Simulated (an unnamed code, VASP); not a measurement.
## Two plane-wave programs on CrSeS

```
Cr S Se
1.0
     3.15467    0.00000    0.00000
    -1.57734    2.73203    0.00000
     0.00000    0.00000   29.80980
Cr S Se
1 1 1
Cartesian
  0.0000 0.0000 9.0804
  0.0000 1.8214 10.4584
  1.5773 0.9107 7.4612
```

Alike in both runs: task single point; functional PBE; k mesh 6 × 6 × 1; occupations fermi-dirac, width 0.02 eV; no spin polarisation.

|  | VASP | unnamed code |
| --- | --- | --- |
| version | VASP 6.6.1 | unnamed code |
| potentials or method | VASP PAW PBE potentials, release 64 (Cr_pv, S, Se) | plane waves |
| plane-wave cutoff (eV) | 400 | 420 |
| valence electrons in the cell | 24 | 36 |

|  | VASP | unnamed code | unnamed code less VASP |
| --- | --- | --- | --- |
| rms of the force components (eV/Å) | 0.124 | 0.124 | 0.0000 |

Atom by atom the forces differ by 0.009 eV/Å (rms over components). With one functional, cell and mesh, what is left measures potentials, basis and numerics. VASP's potentials hold 24 valence electrons a cell and the unnamed code's 36, so a difference there can come from the potentials and not from the codes.

The k mesh is coarse, so the values compare programs but aren't converged.

Run times:

|  | VASP | unnamed code |
| --- | --- | --- |
| wall time | not given | 2.9 s |
| run on | 1 core | 4 threads |
| processor | Intel Xeon 6975P-C (Granite Rapids) | Arm Neoverse V1 |
| launch command | `mpirun -np 1 vasp_std > vasp.out` | `dft run input.yaml --threads 4 --pin off --max-ram 4608MiB --backend cpu --events-out ev --progress --plain --runs-dir out` |

Each run was timed once on a shared host, so it is rough. A time includes anything else that the run computed. The unnamed code was a development build. These times show the scale of the cost.
